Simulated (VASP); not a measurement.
# Si10CO24 (a cell with a defect) in VASP: notebook, part 2 of 2

VASP 6.6.1.

## Step 3: Single point, PBE+D3(BJ)

The input, INCAR:

```
PREC     = Accurate       # precision mode
ENCUT    = 520            # plane-wave cutoff, eV
EDIFF    = 1E-6           # SCF threshold, eV
ISMEAR   = -1             # smearing method
SIGMA    = 0.02           # smearing width, eV
LREAL    = Auto         
LASPH    = T              # aspherical terms in the spheres
NELM     = 120            # most SCF steps
ALGO     = Normal         # electronic algorithm
ISIF     = 2              # what is computed and relaxed
LWAVE    = F              # write WAVECAR
LCHARG   = F              # write CHGCAR
GGA      = PE             # functional
IVDW     = 12             # dispersion correction
NBANDS   = 117            # bands
GGA_COMPAT= F
```

The input, KPOINTS:

```
regular mesh
0
Gamma
  2 2 1
```

The input, POSCAR:

```
Si10CO24
1.0
   -2.4985500000      4.3276160000      5.4574000000
    4.9971000000      0.0000000000      5.4574000000
    4.9971000000      8.6552310000      0.0000000000
C Si O
1 10 24
Direct
   -0.2119825704      0.2293498148      0.1573440574
    0.5932610246      0.0453821022      0.9957009926
    0.7155921554      0.2504594442      0.6534257652
    0.1590391533      0.1780799877      0.6570114207
    0.5761783816      0.0902373109      0.4520216984
    0.2665603515      0.7646231791      0.3572940061
    0.6746530857      0.6533989170      0.4293601767
    0.0937062103      0.5736394122      0.1999604060
    0.2427551643      0.7731100829      0.8688462349
    0.6692880251      0.6482179301      0.9182991689
    0.0898159977      0.6105766801      0.6845798629
    0.9583922806      0.2250502011      0.1056223955
    0.3470356772      0.0296865715      0.0976240670
    0.1002158245      0.7143522848      0.0332311632
    0.2881225881      1.0007816520      0.2515318283
    0.1975041184      0.3505674908      0.1895825793
    0.7097442826      0.1078507261      0.0739092102
    0.9528843124      0.1882250071      0.6287070332
    0.3382496122      0.1180643834      0.5166120426
    0.1084352413      0.7633056976      0.5174234997
    0.1752589833      1.0109419549      0.8085946429
    0.1763510223      0.3848420367      0.6696823568
    0.6649697060      0.1418082469      0.5580574870
    0.4860769262      0.6636460188      0.3771239285
    0.8676745276      0.5950005557      0.3021302183
    0.6421717687      0.2380988730      0.2795087940
    0.6618870137      0.4892224890      0.5875281860
    0.6725339091      0.8627739298      0.4495701495
    0.2151697243      0.6524983961      0.2695604610
    0.4734338960      0.7328584776      0.8571463773
    0.8616956408      0.6362702404      0.7775094804
    0.5945415197      0.1835605069      0.8268894969
    0.6361359567      0.4411469985      0.0342508311
    0.6817403487      0.8131108625      0.9914714649
    0.2212520194      0.6571800179      0.7642564619
```

Potentials or basis: VASP PAW PBE potentials, release 64 (C, Si, O).

The run is started by

```sh
cat potpaw_PBE.64/C/POTCAR potpaw_PBE.64/Si/POTCAR potpaw_PBE.64/O/POTCAR > POTCAR
mpirun -np 1 vasp_std > vasp.out
```

OUTCAR:

```text
PREC = Accurate
   ENCUT = 520
   EDIFF = 1E-6
   ISMEAR = -1
   LREAL = Auto
   LASPH = T
   NELM = 120
   ISIF = 2
   GGA = PE
   IVDW = 12
 IVDW          = 12

 ion  position               nearest neighbor table
   1  0.788  0.229  0.157-  12 1.18  26 1.33  17 1.73  33 1.94
   2  0.593  0.045  0.996-  17 1.59  34 1.64  32 1.65  13 1.78  10 3.12
   3  0.716  0.250  0.653-  18 1.62  23 1.63  27 1.63  32 1.64   7 3.06
   4  0.159  0.178  0.657-  21 1.61  18 1.62  22 1.62  19 1.65   9 3.05   5 3.08
   5  0.576  0.090  0.452-  28 1.61  23 1.61  19 1.63  26 1.70   4 3.08
   6  0.267  0.765  0.357-  29 1.59  24 1.61  20 1.63  15 1.74  11 3.04   7 3.13
   7  0.675  0.653  0.429-  25 1.61  24 1.62  28 1.62  27 1.63   3 3.06   6 3.13
   8  0.094  0.574  0.200-  16 1.61  25 1.63  29 1.63  14 1.63   9 3.10
   9  0.243  0.773  0.869-  30 1.61  14 1.62  21 1.63  35 1.63   4 3.05   8 3.10  11 3.14
  10  0.669  0.648  0.918-  33 1.61  30 1.62  31 1.63  34 1.66   2 3.12
  11  0.090  0.611  0.685-  31 1.61  35 1.62  22 1.63  20 1.66   6 3.04   9 3.14
  12  0.958  0.225  0.106-   1 1.18
  13  0.347  0.030  0.098-  15 1.41   2 1.78
  14  0.100  0.714  0.033-   9 1.62   8 1.63
  15  0.288  0.001  0.252-  13 1.41   6 1.74
  16  0.198  0.351  0.190-   8 1.61
  17  0.710  0.108  0.074-   2 1.59   1 1.73
  18  0.953  0.188  0.629-   4 1.62   3 1.62
  19  0.338  0.118  0.517-   5 1.63   4 1.65
  20  0.108  0.763  0.517-   6 1.63  11 1.66
  21  0.175  0.011  0.809-   4 1.61   9 1.63
  22  0.176  0.385  0.670-   4 1.62  11 1.63
[... 11 lines left out ...]
  34  0.682  0.813  0.991-   2 1.64  10 1.66
  35  0.221  0.657  0.764-  11 1.62   9 1.63

  LATTYP: Found a base centered monoclinic cell.
 ALAT       =    12.0043271942
 B/A-ratio  =     0.7210092809
 C/A-ratio  =     0.8325497764
 COS(beta)  =    -0.4162749243

  Lattice vectors:

 A1 = (   2.4985500000,  -4.3276160000,  -5.4574000000)
 A2 = (  -4.9971000000,   0.0000000000,  -5.4574000000)
 A3 = (   4.9971000000,   8.6552310000,   0.0000000000)

Analysis of symmetry for initial positions (statically):
=====================================================================
 Subroutine PRICEL returns:
 Original cell was already a primitive cell.

 Routine SETGRP: Setting up the symmetry group for a
 base centered monoclinic supercell.

 Subroutine GETGRP returns: Found  1 space group operations
 (whereof  1 operations were pure point group operations)
 out of a pool of  4 trial point group operations.

The static configuration has the point symmetry C_1 .

Analysis of symmetry for dynamics (positions and initial velocities):
=====================================================================
 Subroutine PRICEL returns:
 Original cell was already a primitive cell.

 Routine SETGRP: Setting up the symmetry group for a
 base centered monoclinic supercell.

 Subroutine GETGRP returns: Found  1 space group operations
 (whereof  1 operations were pure point group operations)
 out of a pool of  4 trial point group operations.

The dynamic configuration has the point symmetry C_1 .

 Subroutine INISYM returns: Found  1 space group operations
 (whereof  1 operations are pure point group operations),
 and found     1 'primitive' translations

[... 135 lines left out ...]
            Coordinates               Weight
  0.000000  0.000000  0.000000      1.000000
  0.500000  0.000000 -0.000000      1.000000
 -0.000000  0.500000  0.000000      1.000000
  0.500000  0.500000  0.000000      1.000000
   k-points           NKPTS =      4   k-points in BZ     NKDIM =      4   number of bands    NBANDS=    117
   number of dos      NEDOS =    301   number of ions     NIONS =     35
   total plane-waves  NPLWV = 250880
   dimension x,y,z NGX =    56 NGY =   56 NGZ =   80
   dimension x,y,z NGXF=   112 NGYF=  112 NGZF=  160
   ions per type =               1  10  24
   NGX,Y,Z   is equivalent  to a cutoff of  12.58, 12.58, 13.31 a.u.
   NGXF,Y,Z  is equivalent  to a cutoff of  25.16, 25.16, 26.61 a.u.
 SYSTEM =  unknown system
   PREC   = accura    normal or accurate (medium, high low for compatibility)
   ISTART =      0    job   : 0-new  1-cont  2-samecut
   ICHARG =      2    charge: 1-file 2-atom 10-const
   ISPIN  =      1    spin polarized calculation?
   LNONCOLLINEAR =      F non collinear calculations
   LSORBIT =      F    spin-orbit coupling
   LASPH  =      T    aspherical Exc in radial PAW
   ENCUT  =  520.0 eV  38.22 Ry    6.18 a.u.  13.76 13.76 18.58*2*pi/ulx,y,z
   NELM   =    120;   NELMIN=  2; NELMDL= -5     # of ELM steps
   EDIFF  = 0.1E-05   stopping-criterion for ELM
   LREAL  =      T    real-space projection
   EDIFFG = 0.1E-04   stopping-criterion for IOM
   NSW    =      0    number of steps for IOM
   IBRION =     -1    ionic relax: 0-MD 1-quasi-New 2-CG
   NFREE  =      0    steps in history (QN), initial steepest desc. (CG)
   ISIF   =      2    stress and relaxation
   ISYM   =      2    0-nonsym 1-usesym 2-fastsym
   POTIM  = 0.5000    time-step for ionic-motion
   TEBEG  =    0.0;   TEEND  =   0.0 temperature during run
   PSTRESS=    0.0 pullay stress
   NELECT =     188.0000    total number of electrons
   NUPDOWN=      -1.0000    fix difference up-down
   EMIN   =  10.00;   EMAX   =-10.00  energy-range for DOS
   EFERMI =   0.00;   METHOD = LEGACY
   ISMEAR =    -1;   SIGMA  =   0.02  broadening in eV -4-tet -1-fermi 0-gaus
   EFERMI_NEDOS =   21; number of points for ismear=-14 and -15
   IALGO  =     38    algorithm
   IMIX   =      4    mixing-type and parameters
     AMIX     =   0.40;   BMIX     =  1.00
     AMIX_MAG =   1.60;   BMIX_MAG =  1.00
  volume/ion in A,a.u.               =      13.49        91.02
  Fermi-wavevector in a.u.,A,eV,Ry     =   1.204453  2.276087 19.738076  1.450708
  Thomas-Fermi vector in A             =   2.340178
   LORBIT       =      0    0 simple, 1 ext, 2 COOP (PROOUT), +10 PAW based schemes
   GGA     = PE    functional components
   LHFCALC =     F    Hartree Fock is set to
   AEXX    =    0.0000 exact exchange contribution
   IVDW    =    12    specifies the selected vdW correction
   LEPSILON=     F    determine dielectric tensor
   LRPA    =     F    only Hartree local field effects (RPA)
 non-spin polarized calculation
  energy-cutoff  :      520.00
  volume of cell :      472.08
 maximum number of plane-waves:     12746
 NGX is ok and might be reduce to    56
   NGX = 27   NGY = 27   NGZ = 37

 number of electron     188.0000003 magnetization

 Free energy of the ion-electron system (eV)
  ---------------------------------------------------
  ext. energy  EPLUGINS =         0.00000000
  ---------------------------------------------------
  free energy    TOTEN  =      -260.57835585 eV

  energy without entropy =     -260.53437319  energy(sigma->0) =     -260.55636452

 E-fermi :   0.9277     XC(G=0):  -8.7709

 val. band max:        0.9178128244   @ k =  -0.0000   0.5000   0.0000
 cond. band min:       0.9449095372   @ k =   0.5000   0.0000  -0.0000
 fundamental gap:      0.0270967128
 Fermi energy:         0.9276807783

 k-point     1 :       0.0000    0.0000    0.0000
  band No.  band energies     occupation
      1     -21.3752      2.00000
      2     -20.6436      2.00000
      3     -19.2772      2.00000
      4     -19.0355      2.00000
      5     -18.7124      2.00000
      6     -18.6466      2.00000
[... 425 lines left out ...]
    105       8.7625      0.00000
    106       9.0537      0.00000
 [bands above 106 left out]

------------------------ aborting loop because EDIFF is reached ----------------------------------------

 Edisp (eV)   -4.21718

 E8    (eV) :    -1.3850

  FORCE on cell =-STRESS in cart. coord.  units (eV):
  Direction    XX          YY          ZZ          XY          YZ          ZX
  --------------------------------------------------------------------------------------
  -------------------------------------------------------------------------------------
  Total      -3.48869    -1.34816   -12.25411    -6.61146     6.73227     6.03050
  in kB     -11.84025    -4.57551   -41.58912   -22.43859    22.84861    20.46688
  external pressure =      -19.33 kB  Pullay stress =        0.00 kB

 VOLUME and BASIS-vectors are now :
 -----------------------------------------------------------------------------
  energy-cutoff  :      520.00
  volume of cell :      472.08
      direct lattice vectors                 reciprocal lattice vectors
    -2.498550000  4.327616000  5.457400000    -0.100058031  0.057768532  0.091618717
     4.997100000  0.000000000  5.457400000     0.100058031 -0.057768532  0.091618722
     4.997100000  8.655231000  0.000000000     0.050029021  0.086652797 -0.045809364

 POSITION                                       TOTAL-FORCE (eV/Angst)
 -----------------------------------------------------------------------------------
     -0.03655      4.77209      5.55218         0.795760     -1.984471     -1.725281
      3.72010     11.18543      3.48533        -0.040746      0.122976     -0.027311
      2.72886      8.75236      5.27213         0.066361      0.104751     -0.075079
      3.77567      6.37485      1.83979        -0.089984     -0.097220      0.106081
      1.27011      6.40583      3.63690        -0.149260      0.028019      0.199125
      4.94032      4.24603      5.62758        -0.011118     -0.012273      0.071609
[... 27 lines left out ...]
      7.31432     11.53172      8.15800         0.000200     -0.056050     -0.071121
      6.55025      7.57231      4.79396         0.064586     -0.046661      0.015402
 -----------------------------------------------------------------------------------
    total drift:                               -0.017525     -0.009580     -0.002860

  FREE ENERGIE OF THE ION-ELECTRON SYSTEM (eV)
  ---------------------------------------------------
  free  energy   TOTEN  =      -264.7955393573 eV

  energy  without entropy=     -264.7515567001  energy(sigma->0) =     -264.77354803
```

Wall time 18 min (1 thread of Oxide Virtual Turin-like, shared host); peak memory 0.56 GiB.

Results:

- Free energy: -264.7955 eV
- Pressure: -1.9 GPa
- Largest force: 2.747 eV/Å
- Band gap on the k mesh: 0.03 eV
- Dispersion energy per atom: -0.120 eV

Forces on the atoms (eV/Å):
```
C    0.796 -1.984 -1.725
Si  -0.041  0.123 -0.027
Si   0.066  0.105 -0.075
Si  -0.090 -0.097  0.106
Si  -0.149  0.028  0.199
Si  -0.011 -0.012  0.072
Si  -0.062  0.048 -0.012
Si   0.075 -0.036  0.041
Si   0.033 -0.068  0.072
Si   0.088 -0.171  0.128
Si   0.009 -0.056  0.028
O    0.600  0.596 -0.279
O   -0.332 -0.227 -0.097
O   -0.055  0.017  0.005
O   -0.118  0.341  0.279
O   -0.249  0.037  0.092
O   -0.504  0.664 -0.306
O   -0.012 -0.002 -0.004
O    0.035 -0.188  0.363
O    0.032 -0.015  0.135
O    0.063 -0.081  0.003
O   -0.007 -0.133  0.061
O    0.131 -0.014  0.077
O   -0.048  0.028 -0.011
O   -0.100  0.061 -0.004
O   -0.630  0.924  0.418
O    0.026  0.044 -0.016
O   -0.105 -0.105  0.001
O    0.039 -0.092  0.033
O   -0.047 -0.207  0.141
O    0.039 -0.138  0.023
O    0.089  0.075 -0.114
O    0.374  0.638  0.449
O    0.000 -0.056 -0.071
O    0.065 -0.047  0.015
```

Stress tensor (GPa, compression positive):
```
-1.18 -2.24  2.05
-2.24 -0.46  2.28
 2.05  2.28 -4.16
```

Caveat: the k points lie up to 0.69 Å⁻¹ apart.

## Step 4: Single point, PBE+D3(BJ)

The input, INCAR:

```
ALGO     = Normal         # electronic algorithm
EDIFF    = 1E-6           # SCF threshold, eV
ENCUT    = 520            # plane-wave cutoff, eV
GGA      = PE             # functional
GGA_COMPAT= False        
ISIF     = 2              # what is computed and relaxed
ISMEAR   = -1             # smearing method
IVDW     = 12             # dispersion correction
LASPH    = True           # aspherical terms in the spheres
LCHARG   = False          # write CHGCAR
LREAL    = Auto         
LWAVE    = False          # write WAVECAR
NBANDS   = 117            # bands
NELM     = 120            # most SCF steps
PREC     = Accurate       # precision mode
SIGMA    = 0.02           # smearing width, eV
```

The input, KPOINTS:

```
k-points
0
Gamma
  2 2 1
```

The input, POSCAR:

```
Si10CO24
1.0
   -2.4985500000      4.3276160000      5.4574000000
    4.9971000000      0.0000000000      5.4574000000
    4.9971000000      8.6552310000      0.0000000000
C Si O
1 10 24
Direct
   -0.2702182665      0.2474869292      0.1322745625
    0.5890376623      0.0382821237      0.9983761483
    0.7212359489      0.2479206092      0.6551161682
    0.1656637739      0.1834248031      0.6533373634
    0.5774383765      0.0984004844      0.4465889406
    0.2729353619      0.7584937069      0.3551045097
    0.6759963264      0.6526878455      0.4332519238
    0.0912552394      0.5796877004      0.1945925378
    0.2444283689      0.7787002271      0.8666177575
    0.6720956161      0.6412050399      0.9236474749
    0.0847927281      0.6205691659      0.6796951616
    0.9207681674      0.2145977578      0.1093137718
    0.3461354809      0.0255125566      0.0938464328
    0.0943414781      0.7269879095      0.0290155525
    0.3176317381      0.9868458520      0.2480527450
    0.1854151479      0.3563983531      0.1793874062
    0.6872036811      0.0917987743      0.0991351189
    0.9572815238      0.1745471858      0.6377054710
    0.3377494276      0.1361238454      0.5082526594
    0.1045372498      0.7688368844      0.5108300316
    0.2021892147      1.0175093597      0.8029132578
    0.1715927036      0.3949409938      0.6654806406
    0.6624804747      0.1483006665      0.5580911588
    0.4843255962      0.6473402153      0.3905146842
    0.8685463693      0.6014928435      0.3028467797
    0.6263729418      0.2487776794      0.2804799127
    0.6763554783      0.4875760641      0.5914207501
    0.6646812617      0.8663320413      0.4512668393
    0.2234992693      0.6513711819      0.2616792072
    0.4744471290      0.7076062297      0.8675007072
    0.8578080036      0.6364409062      0.7785440225
    0.6021013750      0.1823545931      0.8315883719
    0.6472140182      0.4309008350      0.0452040228
    0.6829256227      0.8075865259      0.9943995889
    0.2130685240      0.6762960086      0.7572609265
```

The run is started by

```sh
cat potpaw_PBE.64/C/POTCAR potpaw_PBE.64/Si/POTCAR potpaw_PBE.64/O/POTCAR > POTCAR
mpirun -np 1 vasp_std > vasp.out
```

It took 26 min on 1 thread of Oxide Virtual Turin-like, shared host; peak memory 0.57 GiB.

Results (log left out):

```
Free energy                : -266.3246 eV
Pressure                   : -3.2 GPa
Largest force              : 0.262 eV/Å
Band gap on the k mesh     : 0.01 eV
Dispersion energy per atom : -0.119 eV
```

Forces on the atoms (eV/Å):
```
C    0.123 -0.050 -0.135
Si  -0.001  0.005  0.015
Si   0.008  0.017 -0.029
Si   0.010 -0.015  0.005
Si  -0.008 -0.004  0.035
Si  -0.001 -0.007  0.006
Si   0.010  0.017  0.004
Si   0.109 -0.010  0.027
Si  -0.021 -0.003  0.022
Si  -0.006 -0.018 -0.002
Si   0.007  0.008 -0.006
O   -0.146  0.114  0.186
O   -0.097 -0.212  0.052
O   -0.010  0.019 -0.008
O    0.129  0.191 -0.061
O   -0.120  0.019 -0.046
O   -0.022 -0.031 -0.043
O    0.010  0.007  0.002
O    0.000  0.002 -0.008
O    0.005  0.010 -0.001
O   -0.014  0.001 -0.008
O    0.005 -0.014 -0.003
O    0.006 -0.004 -0.002
O    0.013  0.005  0.020
O   -0.019  0.012  0.019
O    0.016  0.050 -0.041
O    0.000 -0.015  0.006
O   -0.006 -0.017 -0.012
O    0.004 -0.036 -0.029
O    0.018  0.004 -0.002
O   -0.008  0.015  0.007
O   -0.010 -0.015  0.012
O    0.011 -0.034  0.028
O   -0.010 -0.009 -0.001
O    0.016 -0.002 -0.006
```

Stress tensor (GPa, compression positive):
```
-1.55 -2.26  0.27
-2.26 -2.92  1.95
 0.27  1.95 -5.25
```

Levels at points of the mesh, in eV from the valence-band top:
```
           k point  band 91  band 92  band 93  band 94  band 95  band 96  band 97  band 98
(0.00, 0.00, 0.00)    -0.53    -0.40    -0.11     0.00     0.01     4.18     4.84     6.86
(0.50, 0.00, 0.00)    -0.47    -0.45    -0.07    -0.03     0.02     4.17     5.82     6.13
(0.00, 0.50, 0.00)    -0.48    -0.38    -0.11     0.00     0.04     4.17     5.94     6.06
(0.50, 0.50, 0.00)    -0.50    -0.38    -0.07     0.00     0.03     4.17     6.41     6.53
```

Caveat: the k points lie up to 0.69 Å⁻¹ apart.

## Step 5: Summary

```tsv
cell	gap on the mesh (eV)	pressure (GPa)	largest force (eV/Å)
as given, atomic positions A	0.03	-1.9	4.73
as given, atomic positions B	0.03	-1.9	2.75
as given, atomic positions C	0.01	-3.2	0.26
```

Alike in all rows: task single point; level PBE+D3(BJ); potentials or basis VASP PAW PBE potentials, release 64 (C, Si, O); no spin polarisation; k mesh 2 × 2 × 1; cutoff (eV) 520; smearing fermi-dirac 0.02 eV.

Caveats: all runs use coarse meshes.

Total energies depend on the potentials used, so only differences within one code and one set of settings carry meaning.
